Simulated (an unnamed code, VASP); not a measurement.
Two plane-wave programs on Co

```
Co
1.0
     2.42982    0.00000    0.00000
    -1.21491    2.10429    0.00000
     0.00000    0.00000    3.91595
Co
2
Direct
  0.33333 0.66667 0.75000
  0.66667 0.33333 0.25000
```

Alike in both runs: functional LDA; k mesh 20 × 20 × 10; occupations gaussian, width 0.05 eV; collinear spin.

The unnamed code relaxed the structure, and its values are those at the end. VASP's run is a single point on that final structure, the one shown.

```csv
,VASP,unnamed code
version,VASP 6.6.1,unnamed code
potentials or method,"VASP PAW LDA potentials, release 64 (Co)","scalar-relativistic, plane waves, PAW"
plane-wave cutoff (eV),520,600
valence electrons in the cell,18,34
```

|  | VASP | unnamed code | unnamed code less VASP |
| --- | --- | --- | --- |
| pressure (GPa) | -1.3 | 0.0 | +1.31 |
| net moment per atom (μB) | 1.49 | 1.52 | +0.031 |
| size of the moment on the site where the two differ most (μB) | 1.48 | 1.56 | +0.082 |

LDA's correlation is that of Perdew and Zunger in VASP and of Perdew and Wang (1992) in the unnamed code. Site moments also hang on the region over which each program counts them. VASP's potentials hold 18 valence electrons a cell and the unnamed code's 34, so a difference there can come from the potentials and not from the codes.
